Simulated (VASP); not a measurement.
# In in VASP: single point with PBE

Aim: the single point of In with PBE.

Program: VASP 6.6.1. These are calculated values, not measurements. Logs are shortened: lines on timing, memory, paths and dates and some standing lists are left out, and cuts for length are marked.

## Step 1: The cell of the first run

The cell holds a sublattice, 1 atom: a = 3.465 Å, b = 3.465 Å, c = 3.465 Å, α = 90.00°, β = 90.00°, γ = 90.00°.

## Step 2: Single point, PBE

The input, INCAR:

```
ALGO = Normal
EDIFF = 1E-6
ENCUT = 400
GGA = PE
GGA_COMPAT = False
ISIF = 2
ISMEAR = 0
LASPH = True
LCHARG = False
LREAL = False
LWAVE = False
NBANDS = 12
NELM = 120
PREC = Accurate
SIGMA = 0.1
```

The input, KPOINTS:

```
k-points
0
Gamma
  10 10 10
```

The input, POSCAR:

```
In
1.0
    3.4647886600      0.0000000000      0.0000000000
    0.0000000000      3.4647886600      0.0000000000
    0.0000000000      0.0000000000      3.4647886600
In
1
Direct
    0.5000000000      0.5000000000      0.5000000000
```

Potentials or basis: VASP PAW PBE potentials, release 64 (In_d).

Command:

```sh
> cat potpaw_PBE.64/In_d/POTCAR > POTCAR
> mpirun -np 1 vasp_std > vasp.out
```

OUTCAR:

```text
EDIFF = 1E-6
   ENCUT = 400
   GGA = PE
   ISIF = 2
   ISMEAR = 0
   LASPH = True
   LREAL = False
   NELM = 120
   PREC = Accurate

 ion  position               nearest neighbor table
   1  0.500  0.500  0.500-

  LATTYP: Found a simple cubic cell.
 ALAT       =     3.4647886600

  Lattice vectors:

 A1 = (   3.4647886600,   0.0000000000,   0.0000000000)
 A2 = (   0.0000000000,   3.4647886600,   0.0000000000)
 A3 = (   0.0000000000,   0.0000000000,   3.4647886600)

Analysis of symmetry for initial positions (statically):
=====================================================================
 Subroutine PRICEL returns:
 Original cell was already a primitive cell.

 Routine SETGRP: Setting up the symmetry group for a
 simple cubic supercell.

 Subroutine GETGRP returns: Found 48 space group operations
 (whereof 48 operations were pure point group operations)
 out of a pool of 48 trial point group operations.

The static configuration has the point symmetry O_h .

Analysis of symmetry for dynamics (positions and initial velocities):
=====================================================================
 Subroutine PRICEL returns:
 Original cell was already a primitive cell.

 Routine SETGRP: Setting up the symmetry group for a
 simple cubic supercell.

 Subroutine GETGRP returns: Found 48 space group operations
 (whereof 48 operations were pure point group operations)
 out of a pool of 48 trial point group operations.

The dynamic configuration has the point symmetry O_h .

 Subroutine INISYM returns: Found 48 space group operations
 (whereof 48 operations are pure point group operations),
 and found     1 'primitive' translations

----------------------------------------------------------------------------------------

                                     Primitive cell

  volume of cell :      41.5940

  direct lattice vectors                    reciprocal lattice vectors
     3.464788660  0.000000000  0.000000000     0.288617892  0.000000000  0.000000000
     0.000000000  3.464788660  0.000000000     0.000000000  0.288617892  0.000000000
     0.000000000  0.000000000  3.464788660     0.000000000  0.000000000  0.288617892

  length of vectors
     3.464788660  3.464788660  3.464788660     0.288617892  0.288617892  0.288617892

  position of ions in fractional coordinates (direct lattice)
     0.500000000  0.500000000  0.500000000

  ion indices of the primitive-cell ions
   primitive index   ion index
                 1           1

----------------------------------------------------------------------------------------

 KPOINTS: k-points

Automatic generation of k-mesh.
 Grid dimensions read from file:
 generate k-points for:   10   10   10

 Generating k-lattice:

  Cartesian coordinates                     Fractional coordinates (reciprocal lattice)
     0.028861789  0.000000000  0.000000000     0.100000000  0.000000000  0.000000000
     0.000000000  0.028861789  0.000000000     0.000000000  0.100000000  0.000000000
     0.000000000  0.000000000  0.028861789     0.000000000  0.000000000  0.100000000

  Length of vectors
     0.028861789  0.028861789  0.028861789

  Shift w.r.t. Gamma in fractional coordinates (k-lattice)
     0.000000000  0.000000000  0.000000000

 Subroutine IBZKPT returns following result:
 ===========================================

 Found     56 irreducible k-points:

 Following reciprocal coordinates:
            Coordinates               Weight
  0.000000  0.000000  0.000000      1.000000
  0.100000  0.000000  0.000000      6.000000
  0.200000  0.000000  0.000000      6.000000
  0.300000  0.000000  0.000000      6.000000
  0.400000  0.000000  0.000000      6.000000
  0.500000  0.000000  0.000000      3.000000
[... 16 lines left out ...]
  0.200000  0.100000  0.100000     24.000000
  0.300000  0.100000  0.100000     24.000000
 [... further k-points ...]
   k-points           NKPTS =     56   k-points in BZ     NKDIM =     56   number of bands    NBANDS=     12
   number of dos      NEDOS =    301   number of ions     NIONS =      1
   total plane-waves  NPLWV =  13824
   dimension x,y,z NGX =    24 NGY =   24 NGZ =   24
   dimension x,y,z NGXF=    48 NGYF=   48 NGZF=   48
   ions per type =               1
   NGX,Y,Z   is equivalent  to a cutoff of  11.52, 11.52, 11.52 a.u.
   NGXF,Y,Z  is equivalent  to a cutoff of  23.03, 23.03, 23.03 a.u.
 SYSTEM =  unknown system
   PREC   = accura    normal or accurate (medium, high low for compatibility)
   ISTART =      0    job   : 0-new  1-cont  2-samecut
   ICHARG =      2    charge: 1-file 2-atom 10-const
   ISPIN  =      1    spin polarized calculation?
   LNONCOLLINEAR =      F non collinear calculations
   LSORBIT =      F    spin-orbit coupling
   LASPH  =      T    aspherical Exc in radial PAW
   ENCUT  =  400.0 eV  29.40 Ry    5.42 a.u.   5.65  5.65  5.65*2*pi/ulx,y,z
   NELM   =    120;   NELMIN=  2; NELMDL= -5     # of ELM steps
   EDIFF  = 0.1E-05   stopping-criterion for ELM
   LREAL  =      F    real-space projection
   EDIFFG = 0.1E-04   stopping-criterion for IOM
   NSW    =      0    number of steps for IOM
   IBRION =     -1    ionic relax: 0-MD 1-quasi-New 2-CG
   NFREE  =      0    steps in history (QN), initial steepest desc. (CG)
   ISIF   =      2    stress and relaxation
   ISYM   =      2    0-nonsym 1-usesym 2-fastsym
   POTIM  = 0.5000    time-step for ionic-motion
   TEBEG  =    0.0;   TEEND  =   0.0 temperature during run
   PSTRESS=    0.0 pullay stress
   NELECT =      13.0000    total number of electrons
   NUPDOWN=      -1.0000    fix difference up-down
   EMIN   =  10.00;   EMAX   =-10.00  energy-range for DOS
   EFERMI =   0.00;   METHOD = LEGACY
   ISMEAR =     0;   SIGMA  =   0.10  broadening in eV -4-tet -1-fermi 0-gaus
   EFERMI_NEDOS =   21; number of points for ismear=-14 and -15
   IALGO  =     38    algorithm
   IMIX   =      4    mixing-type and parameters
     AMIX     =   0.40;   BMIX     =  1.00
     AMIX_MAG =   1.60;   BMIX_MAG =  1.00
  volume/ion in A,a.u.               =      41.59       280.69
  Fermi-wavevector in a.u.,A,eV,Ry     =   1.110996  2.099478 16.793839  1.234312
  Thomas-Fermi vector in A             =   2.247554
   LORBIT       =      0    0 simple, 1 ext, 2 COOP (PROOUT), +10 PAW based schemes
   GGA     = PE    functional components
   LHFCALC =     F    Hartree Fock is set to
   AEXX    =    0.0000 exact exchange contribution
   IVDW    =     0    specifies the selected vdW correction
   LEPSILON=     F    determine dielectric tensor
   LRPA    =     F    only Hartree local field effects (RPA)
 non-spin polarized calculation
 Gauss-broadening in eV      SIGMA  =   0.10
  energy-cutoff  :      400.00
  volume of cell :       41.59
 maximum number of plane-waves:       772
 NGX is ok and might be reduce to    24
   NGX = 11   NGY = 11   NGZ = 11

 number of electron      12.9999994 magnetization

 Free energy of the ion-electron system (eV)
  ---------------------------------------------------
  ext. energy  EPLUGINS =         0.00000000
  ---------------------------------------------------
  free energy    TOTEN  =        -2.23752413 eV

  energy without entropy =       -2.23317193  energy(sigma->0) =       -2.23534803

 E-fermi :   3.4134     XC(G=0):  -8.1505

 val. band max:        3.3970770758   @ k =   0.3000   0.0000   0.0000
 cond. band min:       3.5006867973   @ k =   0.4000   0.4000   0.1000
 fundamental gap:      0.1036097215
 Fermi energy:         3.4134282216

 k-point     1 :       0.0000    0.0000    0.0000
  band No.  band energies     occupation
      1     -11.3580      2.00000
      2     -11.3580      2.00000
      3     -11.1030      2.00000
      4     -11.1030      2.00000
      5     -11.1030      2.00000
      6      -3.8920      2.00000
      7       8.7457      0.00000
      8       8.7457      0.00000
      9       8.7457      0.00000
     10      11.6905      0.00000
     11      11.6905      0.00000
     12      11.7323      0.00000

 k-point     2 :       0.1000    0.0000    0.0000
  band No.  band energies     occupation
      1     -11.3568      2.00000
      2     -11.3388      2.00000
      3     -11.1095      2.00000
      4     -11.1095      2.00000
      5     -11.1025      2.00000
      6      -3.7714      2.00000
      7       7.3449      0.00000
      8       8.8708      0.00000
      9       8.8708      0.00000
     10      11.7908      0.00000
     11      11.8171      0.00000
     12      13.3122      0.00000

 k-point     3 :       0.2000    0.0000    0.0000
  band No.  band energies     occupation
      1     -11.3535      2.00000
      2     -11.2885      2.00000
      3     -11.1263      2.00000
      4     -11.1263      2.00000
      5     -11.1011      2.00000
      6      -3.4126      2.00000
      7       5.2845      0.00000
      8       9.2296      0.00000
      9       9.2296      0.00000
     10      12.0926      0.00000
     11      12.1154      0.00000
     12      15.9490      0.00000
[... 286 lines left out ...]
 k-point    23 :       0.2000    0.1000    0.1000
  band No.  band energies     occupation
      1     -11.3240      2.00000
      2     -11.2760      2.00000
      3     -11.1335      2.00000
      4     -11.1326      2.00000
      5     -11.1141      2.00000
      6      -3.1721      2.00000
      7       5.5254      0.00000
      8       7.9073      0.00000
      9       7.9871      0.00000
     10      13.6762      0.00000
     11      13.7821      0.00000
     12      15.8090      0.00000

 k-point    24 :       0.3000    0.1000    0.1000
  band No.  band energies     occupation
      1     -11.3201      2.00000
      2     -11.2130      2.00000
      3     -11.1550      2.00000
      4     -11.1539      2.00000
      5     -11.1122      2.00000
      6      -2.5962      2.00000
      7       3.6383      0.00147
      8       8.4402      0.00000
      9       8.5496      0.00000
     10      13.5919      0.00000
     11      14.0388      0.00000
     12      15.2039      0.00000

 [... further k-points ...]
[... 5 lines left out ...]
  --------------------------------------------------------------------------------------
  -------------------------------------------------------------------------------------
  Total       -1.1436928     -1.1436928     -1.1436928      0.0000000     -0.0000000      0.0000000
  in kB      -44.0544435    -44.0544435    -44.0544435      0.0000000     -0.0000000      0.0000000
  external PRESSURE =     -44.0544435 kB  Pullay stress =       0.0000000 kB

 VOLUME and BASIS-vectors are now :
 -----------------------------------------------------------------------------
  energy-cutoff  :      400.00
  volume of cell :       41.59
      direct lattice vectors                 reciprocal lattice vectors
     3.464788660  0.000000000  0.000000000     0.288617892  0.000000000  0.000000000
     0.000000000  3.464788660  0.000000000     0.000000000  0.288617892  0.000000000
     0.000000000  0.000000000  3.464788660     0.000000000  0.000000000  0.288617892

 POSITION                                       TOTAL-FORCE (eV/Angst)
 -----------------------------------------------------------------------------------
      1.73239      1.73239      1.73239         0.000000      0.000000      0.000000
 -----------------------------------------------------------------------------------
    total drift:                                0.000000      0.000000     -0.000000

  FREE ENERGIE OF THE ION-ELECTRON SYSTEM (eV)
  ---------------------------------------------------
  free  energy   TOTEN  =        -2.2375241269 eV

  energy  without entropy=       -2.2331719329  energy(sigma->0) =       -2.23534803
```

It took 17 s on 1 thread of Intel Xeon 8259CL, shared host; peak memory 0.14 GiB.

What came out:

```yaml
Free_energy: -2.2375 eV
Pressure: -4.4 GPa
```

Caveat: spin-orbit coupling is left out, which moves the levels of the heavy elements.
